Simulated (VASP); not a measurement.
Set up this calculation in VASP 6.6.1, as the native input.

* Task: relaxation of cell and atoms
* Functional: PBE
* Potentials or basis: VASP PAW PBE potentials, release 64 (Hf_pv, B)
* Cutoff: 500 eV
* k mesh: 14 × 14 × 14
* Occupations: gaussian, width 0.1 eV
* Spin: no spin polarisation
* Dipole correction: no
* Further INCAR settings: ALGO = Normal; EDIFF = 1e-07; IBRION = 2; EDIFFG = -0.01; NSW = 100; ISIF = 3

The structure of HfB3 lies in POSCAR:

```
HfB3
1.0
    0.0000000000      2.7453930636      2.7453930636
    2.7453930636      0.0000000000      2.7453930636
    2.7453930636      2.7453930636      0.0000000000
Hf B
1 3
Direct
    0.5000000000      0.5000000000      0.5000000000
    0.2500000000      0.2500000000      0.2500000000
    0.7500000000      0.7500000000      0.7500000000
    0.0000000000      0.0000000000      0.0000000000
```

The cell was generated, and may not be a known phase.

These files were run (other wordings do the same):

INCAR

```
SYSTEM = HfB3
ALGO     = Normal         ! electronic algorithm
EDIFF    = 1E-7           ! SCF threshold, eV
EDIFFG   = -0.01          ! ionic threshold
ENCUT    = 500            ! plane-wave cutoff, eV
GGA      = PE             ! functional
GGA_COMPAT= .FALSE.      
IBRION   = 2              ! ionic algorithm
ISIF     = 3              ! what is computed and relaxed
ISMEAR   = 0              ! smearing method
LASPH    = .TRUE.         ! aspherical terms in the spheres
LCHARG   = .FALSE.        ! write CHGCAR
LREAL    = .FALSE.        ! projectors in reciprocal space
LWAVE    = .FALSE.        ! write WAVECAR
NELM     = 120            ! most SCF steps
NELMIN   = 4            
NSW      = 100            ! ionic steps
PREC     = Accurate       ! precision mode
SIGMA    = 0.1            ! smearing width, eV
```

KPOINTS

```
k-points
0
G
  14 14 14
  0 0 0
```

Potentials or basis: VASP PAW PBE potentials, release 64 (Hf_pv, B).

Run with:

```bash
$ cat potpaw_PBE.64/Hf_pv/POTCAR potpaw_PBE.64/B/POTCAR > POTCAR
$ mpirun -np 1 vasp_std > vasp.out
```

It gave:

```yaml
Relaxed_volume: 10.20 Å³/atom
Relaxed_cell: a = 3.864 Å, b = 3.864 Å, c = 3.864 Å, α = 60.00°, β = 60.00°, γ = 60.00°
Space_group_after_relaxing_to_0.1_Å: Fm-3m (No. 225)
Energy_gained_by_relaxing: 1.1 meV/atom
Ionic_steps: 3
Pressure_after_relaxing: 0.0 GPa
Band_gap_on_the_k_mesh: zero (an odd number of electrons rules out a gap without spin polarisation)
```

Caveat: spin-orbit coupling is left out, which moves the levels of the heavy elements; an odd number of electrons without spin polarisation forces a metal; a magnetic or distorted state may lie lower.

It took 86 s on 1 thread of Intel Xeon 8481C, with other jobs on the host, peak memory 0.2 GiB.
